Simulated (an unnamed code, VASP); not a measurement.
## Os3Br in VASP and in the unnamed code

File INCAR:

```
PREC = Accurate
ENCUT = 600
EDIFF = 1E-7
ISMEAR = 0
SIGMA = 0.1
LREAL = False
LASPH = True
NELM = 80
ALGO = Fast
ISIF = 3
LWAVE = False
LCHARG = False
GGA = PE
IBRION = 2
NSW = 100
EDIFFG = -0.01
```

File KPOINTS:

```
Automatic mesh
0
Gamma
  12 12 12
```

Contents of POSCAR:

```
Os3Br
1.0
    3.9521838559      0.0000000000      0.0000000000
    0.0000000000      3.9521838559      0.0000000000
    0.0000000000      0.0000000000      3.9521838559
Os Br
3 1
Direct
    0.0000000000      0.5000000000      0.5000000000
    0.5000000000      0.0000000000      0.5000000000
    0.5000000000      0.5000000000      0.0000000000
    0.0000000000      0.0000000000      0.0000000000
```

Input for the unnamed code:

```yaml
crystal:
  lattice:
    - [3.9521838559, 0.0, 0.0]
    - [0.0, 3.9521838559, 0.0]
    - [0.0, 0.0, 3.9521838559]
  atoms:
    - { symbol: Os, position: [0.0, 0.5, 0.5] }
    - { symbol: Os, position: [0.5, 0.0, 0.5] }
    - { symbol: Os, position: [0.5, 0.5, 0.0] }
    - { symbol: Br, position: [0.0, 0.0, 0.0] }
basis:
  ecutwfc: 420
kpoints:
  mp_grid: { grid: [12, 12, 12] }
hamiltonian:
  xc: pbe
scf:
  occupations: { method: gaussian, width: 0.1 }
output:
  forces: true
  stress: true
  eigenvalues: true
relax:
  adjacent_minimum: "off"
  f_tol: 0.01
  max_steps: 80
  cell: { stress_tol: 0.05 }
```

Alike in both runs: task relaxation of cell and atoms; functional PBE; k mesh 12 × 12 × 12; occupations gaussian, width 0.1 eV; no spin polarisation.

|  | VASP | unnamed code |
| --- | --- | --- |
| version | VASP 6.6.1 | unnamed code |
| potentials or method | VASP PAW PBE potentials, release 64 (Os, Br) | scalar-relativistic, plane waves, PAW |
| plane-wave cutoff (eV) | 600 | 420 |
| valence electrons in the cell | 31 | 55 |

The unnamed code gave:

| Item | Value |
| --- | --- |
| gap on the k mesh at the Fermi level, each at its own relaxed structure (eV) | none |
| relaxed volume (Å³/atom) | 15.44 |
| relaxed length of the cell vector where the two differ most in proportion (Å) | 3.953 |

Q: Estimate VASP's values.

A: gap on the k mesh at the Fermi level, each at its own relaxed structure (eV): none; relaxed volume (Å³/atom): 15.46; relaxed length of the cell vector where the two differ most in proportion (Å): 3.954.

A gap of «none» marks a metal or a gap that the smearing closes. VASP's potentials hold 31 valence electrons a cell and the unnamed code's 55, so a difference there can come from the potentials and not from the codes.

Neither program's run includes spin-orbit coupling.

Cost of the runs:

- unnamed code: 18 s of wall time on 1 thread of an Intel Xeon 6975P-C (Granite Rapids), started by `dft run input.yaml --threads 1 --pin off --max-ram 2560MiB --backend cpu --events-out ev --progress --plain --runs-dir out`.

Each time is that of a single run on a host shared with other jobs, which can slow it. The unnamed code's time covers its whole relaxation, of 4 steps. The unnamed code was a development build.
